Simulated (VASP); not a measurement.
A run of VASP 6.6.1:

File POSCAR:

```
Na
1.0
    4.2248111389      0.0000000000      0.0000000000
    0.0000000000      4.2248111389      0.0000000000
    0.0000000000      0.0000000000      4.2248111389
Na
2
Direct
    0.0000000000      0.0000000000      0.0000000000
    0.5000000000      0.5000000000      0.5000000000
```

INCAR.step1

```
SYSTEM = Na
PREC = Accurate ; ENCUT = 520
ISMEAR = -1 ; SIGMA = 0.1
LREAL = .FALSE. ; LASPH = .TRUE.
NELM = 100 ; NBANDS = 14
GGA = PE ; ALGO = Normal
EDIFF = 1E-4 ; LWAVE = .TRUE.
LCHARG = .FALSE.
```

File INCAR.step2:

```
SYSTEM = Na
PREC = Accurate ; ENCUT = 520
EDIFF = 1E-7 ; ISMEAR = -1
SIGMA = 0.1 ; LREAL = .FALSE.
LASPH = .TRUE. ; NELM = 100
ALGO = Normal ; ISIF = 2
LWAVE = .FALSE. ; LCHARG = .TRUE.
METAGGA = R2SCAN ; LMIXTAU = .TRUE.
LELF = .TRUE. ; LVHAR = .TRUE.
NBANDS = 14 ; ISTART = 1
```

The input KPOINTS:

```
regular mesh
0
G
  6 6 6
  0 0 0
```

Potentials or basis: VASP PAW PBE potentials, release 64 (Na_pv).

The run is started by

```bash
$ cat potpaw_PBE.64/Na_pv/POTCAR > POTCAR
$ cp INCAR.step1 INCAR
$ mpirun -np 1 vasp_std > vasp.out
$ cp INCAR.step2 INCAR
$ mpirun -np 1 vasp_std > vasp.out
```

Hardware: 1 thread of Intel(R) Xeon(R) Platinum 8488C (Sapphire Rapids), with other jobs on the host.

Problem. How long does it take, and how much memory?

Solution. It took 36 s on 1 thread of Intel(R) Xeon(R) Platinum 8488C (Sapphire Rapids), on a shared host, peak memory 0.18 GiB. Counts: k points 20.
